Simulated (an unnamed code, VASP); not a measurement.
**Hf in VASP and in the unnamed code**

```xyz
2
Lattice="2.9232 0.0000 0.0000 -1.4616 2.9421 0.0000 0.0000 0.0000 4.9962" Properties=species:S:1:pos:R:3 pbc="T T T"
Hf    0.0000    1.9614    1.2491
Hf    1.4616    0.9807    3.7472
```

Change from the starting cell: strain +e along x and -e along y -0.0750, strain +e along z and -e/2 along x and y +0.0000.

Alike in both runs: task single point; functional PBEsol; k mesh 18 × 18 × 10; occupations gaussian, width 0.15 eV; no spin polarisation.

|  | VASP | unnamed code |
| --- | --- | --- |
| version | VASP 6.6.1 | unnamed code |
| potentials or method | VASP PAW PBE potentials, release 64 (Hf_pv) | scalar-relativistic, plane waves, PAW |
| plane-wave cutoff (eV) | 520 | 420 |
| valence electrons in the cell | 20 | 52 |

|  | VASP | unnamed code | unnamed code less VASP |
| --- | --- | --- | --- |
| gap on the k mesh at the Fermi level (eV) | none | none | - |
| pressure (GPa) | 0.5 | 1.0 | +0.50 |
| traceless stress, the component that is largest in VASP (GPa) | 10.35 | 10.34 | -0.007 |
| rms of the force components (eV/Å) | 0.145 | 0.146 | +0.0010 |

VASP's potentials were made for PBE, not for PBEsol. Atom by atom the forces differ by 0.001 eV/Å (rms over components). A gap of «none» marks a metal or a gap that the smearing closes. VASP's potentials hold 20 valence electrons a cell and the unnamed code's 52, so a difference there can come from the potentials and not from the codes.

Neither program's run includes spin-orbit coupling.

Time and hardware:

- unnamed code: 59 s of wall time on 1 thread of an Arm Neoverse N1, started by `dft run input.yaml --threads 1 --pin off --max-ram 2048MiB --backend cpu --events-out ev --progress --plain --runs-dir out`.

Each time is that of a single run on a shared host, so it is rough. A time includes anything else that the run computed. The unnamed code was a development build.
